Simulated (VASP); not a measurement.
# HC16 (a cell with a defect) in VASP: a series of runs

HC16 (a cell with a defect) is run at these levels: LDA; tasks: single point.

Program: VASP 6.6.1. These are calculated values, not measurements. Logs are shortened: lines on timing, memory, paths and dates and some standing lists are left out, and cuts for length are marked.

### Step 1. The cell of the first run

The cell holds a defect, 17 atoms: a = 5.049 Å, b = 5.049 Å, c = 5.049 Å, α = 60.00°, β = 60.00°, γ = 60.00°.

### Step 2. Single point, LDA

The input, INCAR:

```
SYSTEM = HC16
PREC     = Accurate       ! precision mode
ENCUT    = 520            ! plane-wave cutoff, eV
EDIFF    = 1E-6           ! SCF threshold, eV
ISMEAR   = -1             ! smearing method
SIGMA    = 0.02           ! smearing width, eV
LREAL    = .FALSE.        ! projectors in reciprocal space
LASPH    = .TRUE.         ! aspherical terms in the spheres
NELM     = 120            ! most SCF steps
ALGO     = Normal         ! electronic algorithm
ISIF     = 2              ! what is computed and relaxed
LWAVE    = .FALSE.        ! write WAVECAR
LCHARG   = .TRUE.         ! write CHGCAR
LELF     = .TRUE.         ! ELF
LVHAR    = .TRUE.       
NBANDS   = 46             ! bands
NELECT   = 64.0         
GGA_COMPAT= .FALSE.
```

The input, KPOINTS:

```
regular mesh
0
G
  3 3 3
  0 0 0
```

The input, POSCAR:

```
HC16
1.0
    0.0000000000      3.5700000000      3.5700000000
    3.5700000000      0.0000000000      3.5700000000
    3.5700000000      3.5700000000      0.0000000000
C H
16 1
Direct
   -0.0009134454     -0.0060187675      0.0023815126
    0.1277165266      0.1181647059      0.1234963585
    0.0053705882     -0.0057927171      0.4970336134
    0.1232480392      0.1168931373      0.6289287115
   -0.0010869748      0.4934715686      0.0048469188
    0.1220186275      0.6207726891      0.1281906162
   -0.0128026611      0.4952250700      0.5026858543
    0.0979135854      0.6297315126      0.6389068627
    0.5023841737     -0.0059959384      0.0016609244
    0.6252012605      0.1184021008      0.1276281513
    0.5003278711     -0.0072514006      0.5013435574
    0.6356169468      0.1093841737      0.6276572829
    0.4969852941      0.4924382353      0.0065936975
    0.6272684874      0.6200808123      0.1244485994
    0.5267977591      0.4883641457      0.4920708683
    0.6180329132      0.6203466387      0.6333085434
    0.3099946779      0.4080929972      0.5482675070
```

Potentials or basis: VASP PAW LDA potentials, release 64 (C, H).

Command:

```bash
$ cat potpaw_LDA.64/C/POTCAR potpaw_LDA.64/H/POTCAR > POTCAR
$ mpirun -np 1 vasp_std > vasp.out
```

OUTCAR:

```text
SYSTEM = HC16
   PREC = Accurate
   ENCUT = 520
   EDIFF = 1E-6
   ISMEAR = -1
   LREAL = .FALSE.
   LASPH = .TRUE.
   NELM = 120
   ISIF = 2
   NELECT = 64.0

 ion  position               nearest neighbor table
   1  0.999  0.994  0.002-   6 1.54   4 1.54  10 1.54   2 1.54
   2  0.128  0.118  0.123-   3 1.54   1 1.54   9 1.54   5 1.55
   3  0.005  0.994  0.497-   8 1.51  12 1.52   4 1.54   2 1.54
   4  0.123  0.117  0.629-   3 1.54   1 1.54  11 1.55   7 1.56
   5  0.999  0.493  0.005-   8 1.51  14 1.53   6 1.54   2 1.55
   6  0.122  0.621  0.128-   1 1.54   5 1.54   7 1.54  13 1.55
   7  0.987  0.495  0.503-  16 1.52   6 1.54   4 1.56   8 1.57
   8  0.098  0.630  0.639-  17 1.20   3 1.51   5 1.51   7 1.57  15 1.77
   9  0.502  0.994  0.002-  10 1.54  14 1.54  12 1.54   2 1.54
  10  0.625  0.118  0.128-   9 1.54  11 1.54   1 1.54  13 1.54
  11  0.500  0.993  0.501-  16 1.54  10 1.54   4 1.55  12 1.56
  12  0.636  0.109  0.628-   3 1.52   9 1.54  11 1.56  15 1.56
  13  0.497  0.492  0.007-  16 1.54  10 1.54   6 1.55  14 1.55
  14  0.627  0.620  0.124-  15 1.52   5 1.53   9 1.54  13 1.55
  15  0.527  0.488  0.492-  17 1.21  16 1.51  14 1.52  12 1.56   8 1.77
  16  0.618  0.620  0.633-  15 1.51   7 1.52  11 1.54  13 1.54
  17  0.310  0.408  0.548-   8 1.20  15 1.21

  LATTYP: Found a face centered cubic cell.
 ALAT       =     7.1400000000

  Lattice vectors:

 A1 = (   0.0000000000,   3.5700000000,   3.5700000000)
 A2 = (   3.5700000000,   0.0000000000,   3.5700000000)
 A3 = (   3.5700000000,   3.5700000000,   0.0000000000)

Analysis of symmetry for initial positions (statically):
=====================================================================
 Subroutine PRICEL returns:
 Original cell was already a primitive cell.

 Routine SETGRP: Setting up the symmetry group for a
 face centered cubic supercell.

 Subroutine GETGRP returns: Found  1 space group operations
 (whereof  1 operations were pure point group operations)
 out of a pool of 48 trial point group operations.

The static configuration has the point symmetry C_1 .

Analysis of symmetry for dynamics (positions and initial velocities):
=====================================================================
 Subroutine PRICEL returns:
 Original cell was already a primitive cell.

 Routine SETGRP: Setting up the symmetry group for a
 face centered cubic supercell.

 Subroutine GETGRP returns: Found  1 space group operations
 (whereof  1 operations were pure point group operations)
 out of a pool of 48 trial point group operations.

[... 125 lines left out ...]
   ISIF   =      2    stress and relaxation
   ISYM   =      2    0-nonsym 1-usesym 2-fastsym
   POTIM  = 0.5000    time-step for ionic-motion
   TEBEG  =    0.0;   TEEND  =   0.0 temperature during run
   PSTRESS=    0.0 pullay stress
   NELECT =      64.0000    total number of electrons
   NUPDOWN=      -1.0000    fix difference up-down
   EMIN   =  10.00;   EMAX   =-10.00  energy-range for DOS
   EFERMI =   0.00;   METHOD = LEGACY
   ISMEAR =    -1;   SIGMA  =   0.02  broadening in eV -4-tet -1-fermi 0-gaus
   EFERMI_NEDOS =   21; number of points for ismear=-14 and -15
   IALGO  =     38    algorithm
   IMIX   =      4    mixing-type and parameters
     AMIX     =   0.40;   BMIX     =  1.00
     AMIX_MAG =   1.60;   BMIX_MAG =  1.00
  volume/ion in A,a.u.               =       5.35        36.12
  Fermi-wavevector in a.u.,A,eV,Ry     =   1.455872  2.751200 28.838420  2.119564
  Thomas-Fermi vector in A             =   2.572856
   LORBIT       =      0    0 simple, 1 ext, 2 COOP (PROOUT), +10 PAW based schemes
   GGA     = CA    functional components
   LHFCALC =     F    Hartree Fock is set to
   AEXX    =    0.0000 exact exchange contribution
   IVDW    =     0    specifies the selected vdW correction
   LEPSILON=     F    determine dielectric tensor
   LRPA    =     F    only Hartree local field effects (RPA)
 non-spin polarized calculation
  energy-cutoff  :      520.00
  volume of cell :       91.00
 maximum number of plane-waves:      2453
 NGX is ok and might be reduce to    40

 number of electron      64.0000001 magnetization

 Free energy of the ion-electron system (eV)
  ---------------------------------------------------
  ext. energy  EPLUGINS =         0.00000000
  ---------------------------------------------------
  free energy    TOTEN  =      -172.06500856 eV

  energy without entropy =     -172.06500856  energy(sigma->0) =     -172.06500856

 E-fermi :  10.3463     XC(G=0): -13.4945

 val. band max:        9.8926012606   @ k =   0.0000   0.0000   0.0000
 cond. band min:      12.6935965203   @ k =   0.0000   0.0000   0.0000
 fundamental gap:      2.8009952597
 Fermi energy:        10.3462532431

 k-point     1 :       0.0000    0.0000    0.0000
  band No.  band energies     occupation
      1     -11.8349      2.00000
      2      -6.7404      2.00000
      3      -5.7872      2.00000
      4      -5.7103      2.00000
      5      -5.6593      2.00000
      6      -4.7081      2.00000
[... 647 lines left out ...]
     43      19.1665      0.00000
     44      19.4728      0.00000
 [bands above 44 left out]

------------------------ aborting loop because EDIFF is reached ----------------------------------------

  FORCE on cell =-STRESS in cart. coord.  units (eV):
  Direction    XX          YY          ZZ          XY          YZ          ZX
  --------------------------------------------------------------------------------------
  -------------------------------------------------------------------------------------
  Total      -14.5117797    -14.1888778    -14.3353880     -2.1761040      2.3605204     -1.6523445
  in kB     -255.5033595   -249.8181499   -252.3976977    -38.3138311     41.5607812    -29.0921975
  external PRESSURE =    -252.5730690 kB  Pullay stress =       0.0000000 kB

 VOLUME and BASIS-vectors are now :
 -----------------------------------------------------------------------------
  energy-cutoff  :      520.00
  volume of cell :       91.00
      direct lattice vectors                 reciprocal lattice vectors
     0.000000000  3.570000000  3.570000000    -0.140056022  0.140056022  0.140056022
     3.570000000  0.000000000  3.570000000     0.140056022 -0.140056022  0.140056022
     3.570000000  3.570000000  0.000000000     0.140056022  0.140056022 -0.140056022

 POSITION                                       TOTAL-FORCE (eV/Angst)
 -----------------------------------------------------------------------------------
      3.55702      3.57524      7.11525         0.006329      0.002297     -0.004301
      0.86273      0.89683      0.87780        -0.003324      0.001278      0.004723
      5.32373      1.79358      3.56849        -0.029010     -0.002480     -0.002244
      2.66258      2.68527      0.85730        -0.009714      0.000944     -0.004212
      1.77900      3.58342      5.32781        -0.018894      0.000022     -0.006369
      2.67380      0.89325      2.65177        -0.000834      0.000285      0.007207
[... 9 lines left out ...]
      4.47555      4.46729      4.42102         0.024523      0.000269     -0.033136
      3.41421      3.06400      2.56357         0.011982      0.031045     -0.041560
 -----------------------------------------------------------------------------------
    total drift:                               -0.000434      0.000113     -0.000314

  FREE ENERGIE OF THE ION-ELECTRON SYSTEM (eV)
  ---------------------------------------------------
  free  energy   TOTEN  =      -172.0650085582 eV

  energy  without entropy=     -172.0650085582  energy(sigma->0) =     -172.06500856
```

OSZICAR:

```text
N       E                     dE             d eps       ncg     rms          rms(c)
DAV:   1     0.148099184061E+03    0.14810E+03   -0.34177E+04  1288   0.137E+03
DAV:   2    -0.164596784549E+03   -0.31270E+03   -0.29545E+03  1614   0.261E+02
DAV:   3    -0.177702486641E+03   -0.13106E+02   -0.12997E+02  1672   0.503E+01
DAV:   4    -0.177889044766E+03   -0.18656E+00   -0.18603E+00  1712   0.637E+00
DAV:   5    -0.177893020554E+03   -0.39758E-02   -0.39725E-02  1626   0.871E-01    0.161E+01
DAV:   6    -0.173648215165E+03    0.42448E+01   -0.29884E+00  1542   0.762E+00    0.932E+00
DAV:   7    -0.172069948203E+03    0.15783E+01   -0.38839E+00  1540   0.842E+00    0.206E+00
DAV:   8    -0.172064882420E+03    0.50658E-02   -0.14634E-01  1624   0.195E+00    0.611E-01
DAV:   9    -0.172065207192E+03   -0.32477E-03   -0.11906E-02  1652   0.520E-01    0.103E-01
DAV:  10    -0.172065005651E+03    0.20154E-03   -0.78594E-04  1592   0.151E-01    0.443E-02
DAV:  11    -0.172065007193E+03   -0.15424E-05   -0.20300E-04  1652   0.743E-02    0.185E-02
DAV:  12    -0.172065008092E+03   -0.89879E-06   -0.21900E-05  1592   0.218E-02    0.911E-03
DAV:  13    -0.172065008558E+03   -0.46620E-06   -0.25010E-06  1296   0.828E-03
   1 F= -.17206501E+03 E0= -.17206501E+03  d E =-.495139E-11
```

Run time: 65 s. Hardware: 1 thread of Intel Xeon Platinum 8259CL at 2.50GHz (Skylake/Cascade Lake), shared host; peak memory 0.2 GiB.

What came out:

```yaml
Free_energy: -172.0650 eV
Largest_force: 0.142 eV/Å
```

Forces on the atoms (eV/Å):
```
C    0.006  0.002 -0.004
C   -0.003  0.001  0.005
C   -0.029 -0.002 -0.002
C   -0.010  0.001 -0.004
C   -0.019  0.000 -0.006
C   -0.001  0.000  0.007
C   -0.061 -0.035 -0.031
C    0.063  0.036  0.121
C    0.007  0.000 -0.011
C    0.001 -0.003 -0.002
C   -0.020  0.012 -0.010
C    0.004 -0.021  0.006
C   -0.010 -0.007  0.007
C    0.020  0.000 -0.023
C    0.014 -0.016  0.023
C    0.025  0.000 -0.033
H    0.012  0.031 -0.042
```

Caveat: the k points lie up to 0.51 Å⁻¹ apart; the cell carries a net charge on a neutralising background, which shifts energy and pressure; the cell is charged against a uniform background, so pressure and absolute levels hang on convention.

### Step 3. Single point, LDA

The input, INCAR:

```
SYSTEM = HC16
ALGO     = Normal         ! electronic algorithm
EDIFF    = 1E-6           ! SCF threshold, eV
ENCUT    = 520            ! plane-wave cutoff, eV
GGA      = CA             ! functional
GGA_COMPAT= .FALSE.      
ISIF     = 2              ! what is computed and relaxed
ISMEAR   = -1             ! smearing method
LASPH    = .TRUE.         ! aspherical terms in the spheres
LCHARG   = .FALSE.        ! write CHGCAR
LREAL    = .FALSE.        ! projectors in reciprocal space
LWAVE    = .FALSE.        ! write WAVECAR
NBANDS   = 46             ! bands
NELECT   = 64.0         
NELM     = 120            ! most SCF steps
PREC     = Accurate       ! precision mode
SIGMA    = 0.02           ! smearing width, eV
```

The input, KPOINTS:

```
k-points
0
G
  3 3 3
  0 0 0
```

The input, POSCAR:

```
HC16
1.0
    0.0000000000      3.5700000000      3.5700000000
    3.5700000000      0.0000000000      3.5700000000
    3.5700000000      3.5700000000      0.0000000000
C H
16 1
Direct
   -0.0020039216     -0.0059963585     -0.0033672269
    0.1229864146      0.1172976190      0.1220833333
    0.0055626050     -0.0063547619      0.4946642857
    0.1260857143      0.1184428571      0.6226492997
   -0.0125049020      0.4954724090      0.0055390756
    0.1207700280      0.6208610644      0.1210196078
   -0.0045187675      0.4944974790      0.4951464986
    0.0940260504      0.6299549020      0.6280434174
    0.4996268908     -0.0077546218     -0.0017596639
    0.6238574230      0.1184403361      0.1210927171
    0.5008752101     -0.0061684874      0.4942046218
    0.6362385154      0.1080449580      0.6195777311
    0.4951770308      0.4921865546     -0.0027966387
    0.6175869748      0.6195698880      0.1212315126
    0.5273899160      0.4880630252      0.4849392157
    0.6238102241      0.6199284314      0.6217992997
    0.3122593838      0.3926991597      0.7010330532
```

Potentials or basis: VASP PAW LDA potentials, release 64 (C, H).

Command:

```bash
$ cat potpaw_LDA.64/C/POTCAR potpaw_LDA.64/H/POTCAR > POTCAR
$ mpirun -np 1 vasp_std > vasp.out
```

Run time: 63 s. Hardware: 1 thread of Intel Xeon Platinum 8259CL at 2.50GHz (Skylake/Cascade Lake), shared host; peak memory 0.2 GiB.

The run converged. Its results:

```yaml
Free_energy: -172.0612 eV
Largest_force: 0.180 eV/Å
```

Forces in eV/Å, atoms in the order of the input:
```
C    0.002 -0.008 -0.009
C    0.002  0.005 -0.035
C    0.047 -0.021  0.038
C    0.015 -0.001  0.002
C    0.017  0.010 -0.042
C    0.021  0.000 -0.008
C   -0.025 -0.004 -0.018
C    0.020 -0.095  0.085
C   -0.047 -0.013  0.021
C   -0.011  0.022 -0.001
C    0.002  0.030  0.021
C   -0.057  0.076 -0.117
C   -0.008 -0.003  0.013
C   -0.023 -0.016 -0.021
C    0.040 -0.145  0.099
C    0.006  0.027  0.006
H   -0.001  0.137 -0.035
```

Levels at points of the mesh, in eV from the Fermi level:
| k point | band 29 | band 30 | band 31 | band 32 | band 33 | band 34 | band 35 | band 36 |
| --- | --- | --- | --- | --- | --- | --- | --- | --- |
| (0.00, 0.00, 0.00) | -3.09 | -0.75 | -0.63 | -0.48 | 2.13 | 2.74 | 3.78 | 3.96 |

Caveat: the k points lie up to 0.51 Å⁻¹ apart; the cell carries a net charge on a neutralising background, which shifts energy and pressure; the cell is charged against a uniform background, so pressure and absolute levels hang on convention.
